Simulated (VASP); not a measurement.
HCl, 16 atoms in the cell. The typed cell holds 16 atoms: a = 8.502 Å, b = 8.502 Å, c = 8.502 Å, α = 93.19°, β = 117.44°, γ = 118.92°.  This cell differs from its parent crystal: dynamics (npt langevin) at 450 K, volume x 1.01, from the last frame before.

| Quantity | Value |
| --- | --- |
| Program | VASP 6.6.1 |
| Task | single point |
| Functional | PBE |
| Dispersion | D3(BJ) |
| Potentials or basis | VASP PAW PBE potentials, release 64 (H, Cl) |
| Cutoff | 520 eV |
| k mesh | 2 × 2 × 2, shifted |
| Occupations | fermi-dirac, width 0.0388 eV |
| Spin | no spin polarisation |
| Dipole correction | no |
| Further INCAR settings | LREAL = Auto; ALGO = Fast; EDIFF = 1e-06; NBANDS = 46 |

Potentials or basis: VASP PAW PBE potentials, release 64 (H, Cl).

The run is started by

```console
$ cat potpaw_PBE.64/H/POTCAR potpaw_PBE.64/Cl/POTCAR > POTCAR
$ mpirun -np 1 vasp_std > vasp.out
```

Hardware: 1 thread of Intel(R) Xeon(R) 6975P-C (Granite Rapids), on a shared host.

Problem. How long does it take, and how much memory?

Solution. Run time: 68 s on 1 thread of Intel(R) Xeon(R) 6975P-C (Granite Rapids), with other jobs on the host, peak memory 0.52 GiB. Counts: scf iterations 16, k points 4.
